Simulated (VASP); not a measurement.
Write the native input for VASP 6.6.1 that does the following.

- Task: single point
- Functional: PBE
- Potentials or basis: VASP PAW PBE potentials, release 64 (Ag)
- Cutoff: 520 eV
- k mesh: 24 × 24 × 24
- Occupations: gaussian, width 0.15 eV
- Spin: no spin polarisation
- Dipole correction: no
- Further INCAR settings: ALGO = Fast; EDIFF = 1e-07; NBANDS = 12

The structure of Ag lies in POSCAR:

```
Ag
1.0
    0.0000000000      2.3456514547      2.0735956990
    2.3456514547      0.0000000000      2.0735956990
    2.3456514547      2.3456514547      0.0000000000
Ag
1
Direct
    0.0000000000      0.0000000000      0.0000000000
```

This cell differs from its parent crystal: strain +0.1312 x Voigt [1, 1, 0, 0, 0, 0].

These files were run (other wordings do the same):

INCAR

```
  PREC = Accurate
  ENCUT = 520
  EDIFF = 1E-7
  ISMEAR = 0
  SIGMA = 0.15
  LREAL = False
  LASPH = True
  NELM = 80
  ALGO = Fast
  ISIF = 2
  LWAVE = False
  LCHARG = False
  GGA = PE
  NBANDS = 12
```

KPOINTS

```
regular mesh
0
Gamma
  24 24 24
```

Potentials or basis: VASP PAW PBE potentials, release 64 (Ag).

The run is started by

```sh
$ cat potpaw_PBE.64/Ag/POTCAR > POTCAR
$ mpirun -np 1 vasp_std > vasp.out
```

Results of the run:

The pressure is -10.8 GPa. The band gap on the k mesh is zero (an odd number of electrons rules out a gap without spin polarisation).

Caveat: the cell differs from its parent crystal (strain +0.1312 x Voigt [1, 1, 0, 0, 0, 0]); the cell stands under tension.

It took 87 s on 1 thread of Intel(R) Xeon(R) 6975P-C (Granite Rapids) (shared host), peak memory 0.38 GiB.
